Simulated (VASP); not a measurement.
Here is a VASP 6.6.1 calculation.

The input POSCAR:

```
KRbF2
1.0
    1.9328291965      1.1159194569      6.3452294827
   -1.9328291965      1.1159194569      6.3452294827
    0.0000000000     -2.2318389138      6.3452294827
K Rb F
1 1 2
Direct
    1.0000000000      0.0000000000      0.0000000000
    0.5000000000      0.5000000000      0.5000000000
    0.2548798257      0.2548798257      0.2548798257
    0.7451201743      0.7451201743      0.7451201743
```

INCAR.step1

```
SYSTEM = KRbF2
PREC = Accurate
ENCUT = 520
ISMEAR = 0
SIGMA = 0.01
LREAL = .FALSE.
LASPH = .TRUE.
NELM = 80
NBANDS = 24
GGA = PE
ALGO = Normal
EDIFF = 1E-4
LWAVE = .TRUE.
LCHARG = .FALSE.
```

INCAR.step2

```
SYSTEM = KRbF2
PREC = Accurate
ENCUT = 520
EDIFF = 1E-7
ISMEAR = 0
SIGMA = 0.01
LREAL = .FALSE.
LASPH = .TRUE.
NELM = 80
ALGO = Normal
ISIF = 2
LWAVE = .FALSE.
LCHARG = .FALSE.
METAGGA = R2SCAN
LMIXTAU = .TRUE.
NBANDS = 24
ISTART = 1
```

Contents of KPOINTS:

```
Automatic mesh
0
G
  6 6 6
  0 0 0
```

Potentials or basis: VASP PAW PBE potentials, release 64 (K_sv, Rb_sv, F).

The run is started by

```bash
$ cat potpaw_PBE.64/K_sv/POTCAR potpaw_PBE.64/Rb_sv/POTCAR potpaw_PBE.64/F/POTCAR > POTCAR
$ cp INCAR.step1 INCAR
$ mpirun -np 1 vasp_std > vasp.out
$ cp INCAR.step2 INCAR
$ mpirun -np 1 vasp_std > vasp.out
```

Task: Estimate the pressure.

Result: 0.0 GPa.

Task: Predict the band gap on the k mesh.

Result: 6.64 eV.

Caveat: the PAW data sets were made with another functional, which shifts forces and pressure a little. A k mesh can miss the band edges.

Run time: the r2SCAN single point behind this (4 atoms in its input) took 13 min on one MPI rank of Intel Xeon Platinum 8375C (Ice Lake). The host was shared, so the time is rough.
